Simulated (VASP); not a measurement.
# PbO in VASP: notebook, part 3 of 3

VASP 6.6.1. Earlier steps stand in the parts before.

## Step 4: Single point, r2SCAN (biaxial xy strain -3.3%)

POSCAR

```
PbO
1.0
    3.0734985725      0.0000000000      0.0000000000
    0.0000000000      3.0734985725      0.0000000000
    0.0000000000      0.0000000000      3.1793716484
Pb O
1 1
Direct
    0.0000000000      0.0000000000      0.0000000000
    0.5000000000      0.5000000000      0.5000000000
```

INCAR.step1

```
SYSTEM = PbO
PREC     = Accurate       ! precision mode
ENCUT    = 660            ! plane-wave cutoff, eV
ISMEAR   = 0              ! smearing method
SIGMA    = 0.01           ! smearing width, eV
LREAL    = .False.        ! projectors in reciprocal space
LASPH    = .True.         ! aspherical terms in the spheres
NELM     = 120            ! most SCF steps
NBANDS   = 17             ! bands
GGA      = PE             ! functional
ALGO     = Normal         ! electronic algorithm
EDIFF    = 1E-5           ! SCF threshold, eV
LWAVE    = .True.         ! write WAVECAR
LCHARG   = .False.        ! write CHGCAR
GGA_COMPAT= .False.
```

INCAR.step2

```
SYSTEM = PbO
PREC     = Accurate       ! precision mode
ENCUT    = 660            ! plane-wave cutoff, eV
EDIFF    = 1E-6           ! SCF threshold, eV
ISMEAR   = 0              ! smearing method
SIGMA    = 0.01           ! smearing width, eV
LREAL    = .False.        ! projectors in reciprocal space
LASPH    = .True.         ! aspherical terms in the spheres
NELM     = 120            ! most SCF steps
ALGO     = Normal         ! electronic algorithm
ISIF     = 2              ! what is computed and relaxed
LWAVE    = .False.        ! write WAVECAR
LCHARG   = .True.         ! write CHGCAR
METAGGA  = R2SCAN         ! meta-GGA
LMIXTAU  = .True.       
LELF     = .True.         ! ELF
LVHAR    = .True.       
NBANDS   = 17             ! bands
ISTART   = 1            
GGA_COMPAT= .False.
```

KPOINTS

```
regular mesh
0
Gamma
  8 8 8
  0 0 0
```

Potentials or basis: VASP PAW PBE potentials, release 64 (Pb_d, O).

Run with:

```
> cat potpaw_PBE.64/Pb_d/POTCAR potpaw_PBE.64/O/POTCAR > POTCAR
> cp INCAR.step1 INCAR
> mpirun -np 1 vasp_std > vasp.out
> cp INCAR.step2 INCAR
> mpirun -np 1 vasp_std > vasp.out
```

OUTCAR:

```text
SYSTEM = PbO
   PREC = Accurate
   ENCUT = 660
   EDIFF = 1E-6
   ISMEAR = 0
   LREAL = .False.
   LASPH = .True.
   NELM = 120
   ISIF = 2
   METAGGA = R2SCAN
   ISTART = 1

 ion  position               nearest neighbor table
   1  0.000  0.000  0.000-   2 2.69   2 2.69   2 2.69   2 2.69   2 2.69   2 2.69   2 2.69   2 2.69

   2  0.500  0.500  0.500-   1 2.69   1 2.69   1 2.69   1 2.69   1 2.69   1 2.69   1 2.69   1 2.69

  LATTYP: Found a simple tetragonal cell.
 ALAT       =     3.0734985725
 C/A-ratio  =     1.0344470880

  Lattice vectors:

 A1 = (   3.0734985725,   0.0000000000,   0.0000000000)
 A2 = (   0.0000000000,   3.0734985725,   0.0000000000)
 A3 = (   0.0000000000,   0.0000000000,   3.1793716484)

Analysis of symmetry for initial positions (statically):
=====================================================================
 Subroutine PRICEL returns:
 Original cell was already a primitive cell.

 Routine SETGRP: Setting up the symmetry group for a
 simple tetragonal supercell.

 Subroutine GETGRP returns: Found 16 space group operations
 (whereof 16 operations were pure point group operations)
 out of a pool of 16 trial point group operations.

The static configuration has the point symmetry D_4h.

Analysis of symmetry for dynamics (positions and initial velocities):
=====================================================================
 Subroutine PRICEL returns:
 Original cell was already a primitive cell.

 Routine SETGRP: Setting up the symmetry group for a
 simple tetragonal supercell.

 Subroutine GETGRP returns: Found 16 space group operations
 (whereof 16 operations were pure point group operations)
 out of a pool of 16 trial point group operations.

The dynamic configuration has the point symmetry D_4h.

 Subroutine INISYM returns: Found 16 space group operations
 (whereof 16 operations are pure point group operations),
 and found     1 'primitive' translations

[... 111 lines left out ...]
   IALGO  =     38    algorithm
   IMIX   =      4    mixing-type and parameters
     AMIX     =   0.40;   BMIX     =  1.00
     AMIX_MAG =   1.60;   BMIX_MAG =  1.00
  volume/ion in A,a.u.               =      15.02       101.34
  Fermi-wavevector in a.u.,A,eV,Ry     =   1.429604  2.701560 27.807142  2.043767
  Thomas-Fermi vector in A             =   2.549540
   LORBIT       =      0    0 simple, 1 ext, 2 COOP (PROOUT), +10 PAW based schemes
   METAGGA = R2SCAN    functional components
   LHFCALC =     F    Hartree Fock is set to
   AEXX    =    0.0000 exact exchange contribution
   IVDW    =     0    specifies the selected vdW correction
   LEPSILON=     F    determine dielectric tensor
   LRPA    =     F    only Hartree local field effects (RPA)
 non-spin polarized calculation
 Gauss-broadening in eV      SIGMA  =   0.01
  energy-cutoff  :      660.00
  volume of cell :       30.03
 maximum number of plane-waves:      1181
 NGX is ok and might be reduce to    28

 number of electron      20.0000004 magnetization

 Free energy of the ion-electron system (eV)
  ---------------------------------------------------
  ext. energy  EPLUGINS =         0.00000000
  ---------------------------------------------------
  free energy    TOTEN  =       -63.59269022 eV

  energy without entropy =      -63.59269022  energy(sigma->0) =      -63.59269022

 E-fermi :   8.3344     XC(G=0): -12.3532

 val. band max:        8.1645204232   @ k =   0.0000   0.0000   0.5000
 cond. band min:       8.4414537314   @ k =   0.5000   0.0000   0.0000
 fundamental gap:      0.2769333082
 Fermi energy:         8.3344475630

 k-point     1 :       0.0000    0.0000    0.0000
  band No.  band energies     occupation
      1     -10.7744      2.00000
      2      -9.7268      2.00000
      3      -9.5999      2.00000
      4      -8.8015      2.00000
      5      -8.8015      2.00000
      6      -8.7981      2.00000
[... 457 lines left out ...]
      4      -8.9951      2.00000
      5      -8.8405      2.00000
      6      -8.7093      2.00000
[... 9 lines left out ...]
     16      24.6850      0.00000
     17      27.8197      0.00000

 [... further k-points ...]

------------------------ aborting loop because EDIFF is reached ----------------------------------------

  FORCE on cell =-STRESS in cart. coord.  units (eV):
  Direction    XX          YY          ZZ          XY          YZ          ZX
  --------------------------------------------------------------------------------------
  -------------------------------------------------------------------------------------
  Total        2.1168319      2.1168319      0.7188199      0.0000000      0.0000000      0.0000000
  in kB      112.9248757    112.9248757     38.3462884      0.0000000      0.0000000      0.0000000
  external PRESSURE =      88.0653466 kB  Pullay stress =       0.0000000 kB

 VOLUME and BASIS-vectors are now :
 -----------------------------------------------------------------------------
  energy-cutoff  :      660.00
  volume of cell :       30.03
      direct lattice vectors                 reciprocal lattice vectors
     3.073498573  0.000000000  0.000000000     0.325362116  0.000000000  0.000000000
     0.000000000  3.073498573  0.000000000     0.000000000  0.325362116  0.000000000
     0.000000000  0.000000000  3.179371648     0.000000000  0.000000000  0.314527558

 POSITION                                       TOTAL-FORCE (eV/Angst)
 -----------------------------------------------------------------------------------
      0.00000      0.00000      0.00000         0.000000      0.000000      0.000000
      1.53675      1.53675      1.58969         0.000000      0.000000      0.000000
 -----------------------------------------------------------------------------------
    total drift:                               -0.000000      0.000000      0.000000

  FREE ENERGIE OF THE ION-ELECTRON SYSTEM (eV)
  ---------------------------------------------------
  free  energy   TOTEN  =       -63.5926902170 eV

  energy  without entropy=      -63.5926902170  energy(sigma->0) =      -63.59269022
```

OUTCAR.step1:

```text
SYSTEM = PbO
   PREC = Accurate
   ENCUT = 660
   ISMEAR = 0
   LREAL = .False.
   LASPH = .True.
[... 704 lines left out ...]
      0.00000      0.00000      0.00000         0.000000      0.000000      0.000000
      1.53675      1.53675      1.58969         0.000000      0.000000      0.000000
 -----------------------------------------------------------------------------------
    total drift:                               -0.000000      0.000000      0.000000

  FREE ENERGIE OF THE ION-ELECTRON SYSTEM (eV)
  ---------------------------------------------------
  free  energy   TOTEN  =        -9.6313042060 eV

  energy  without entropy=       -9.6313042060  energy(sigma->0) =       -9.63130421
```

OSZICAR.step1:

```text
N       E                     dE             d eps       ncg     rms          rms(c)
DAV:   1     0.189467895670E+03    0.18947E+03   -0.12239E+04  2614   0.178E+03
DAV:   2     0.212001728672E+01   -0.18735E+03   -0.17771E+03  2814   0.407E+02
DAV:   3    -0.114688868065E+02   -0.13589E+02   -0.13357E+02  3027   0.112E+02
DAV:   4    -0.117536055545E+02   -0.28472E+00   -0.28449E+00  3151   0.159E+01
DAV:   5    -0.117609579054E+02   -0.73524E-02   -0.73518E-02  3463   0.258E+00    0.830E+00
DAV:   6    -0.989870138704E+01    0.18623E+01   -0.11748E+01  3578   0.287E+01    0.456E+00
DAV:   7    -0.965350282559E+01    0.24520E+00   -0.13985E+00  2952   0.105E+01    0.144E+00
DAV:   8    -0.966151780460E+01   -0.80150E-02   -0.39075E-01  3325   0.642E+00    0.134E+00
DAV:   9    -0.963112011867E+01    0.30398E-01   -0.50947E-02  3341   0.293E+00    0.147E-01
DAV:  10    -0.963144741015E+01   -0.32729E-03   -0.38453E-03  3132   0.523E-01    0.994E-02
DAV:  11    -0.963136235353E+01    0.85057E-04   -0.11751E-03  2740   0.257E-01    0.705E-02
DAV:  12    -0.963130395131E+01    0.58402E-04   -0.12456E-04  2824   0.915E-02    0.290E-03
DAV:  13    -0.963130420604E+01   -0.25473E-06   -0.19580E-06  1633   0.125E-02
   1 F= -.96313042E+01 E0= -.96313042E+01  d E =-.917466E-81
```

It took 3.3 min on 1 thread of Intel Xeon 8481C, shared host; peak memory 0.2 GiB.

Results:

* Free energy: -63.5927 eV
* Pressure: 8.8 GPa
* Band gap on the k mesh: 0.28 eV (least direct gap 0.32 eV)

Caveat: the cell differs from its parent crystal (biaxial xy strain -3.3%); the stress differs along the axes, from 4 to 11 GPa; the structure was generated, so it needn't be the stable form of PbO; the PAW data sets were made with another functional, which shifts forces and pressure a little; spin-orbit coupling is left out, which moves the levels of the heavy elements.

## Step 5: Summary

```csv
level,cell,cutoff (eV),smearing,gap on the mesh (eV),pressure (GPa)
PBE,"a = 3.167 Å, angles 90.5°, 2 atoms",600,fermi-dirac 0.02 eV,0.41,4.6
PBE,"a = 3.073, b = 3.073, c = 3.179 Å, 2 atoms",600,fermi-dirac 0.02 eV,0.38,11.9
r2SCAN,"a = 3.073, b = 3.073, c = 3.179 Å, 2 atoms",660,gaussian 0.01 eV,0.28,8.8
```

Alike in all rows: task single point; potentials or basis VASP PAW PBE potentials, release 64 (Pb_d, O); no spin polarisation; k mesh 8 × 8 × 8.

Caveats: the structure was generated, so it needn't be the stable form of PbO; spin-orbit coupling is left out, which moves the levels of the heavy elements; the cell stands under pressure (at least some runs); the stress differs along the axes, from 7 to 14 GPa (at least some runs); the stress differs along the axes, from 4 to 11 GPa (at least some runs); the PAW data sets were made with another functional, which shifts forces and pressure a little (at least some runs).

Absolute energies hang on the potentials; compare differences alone.
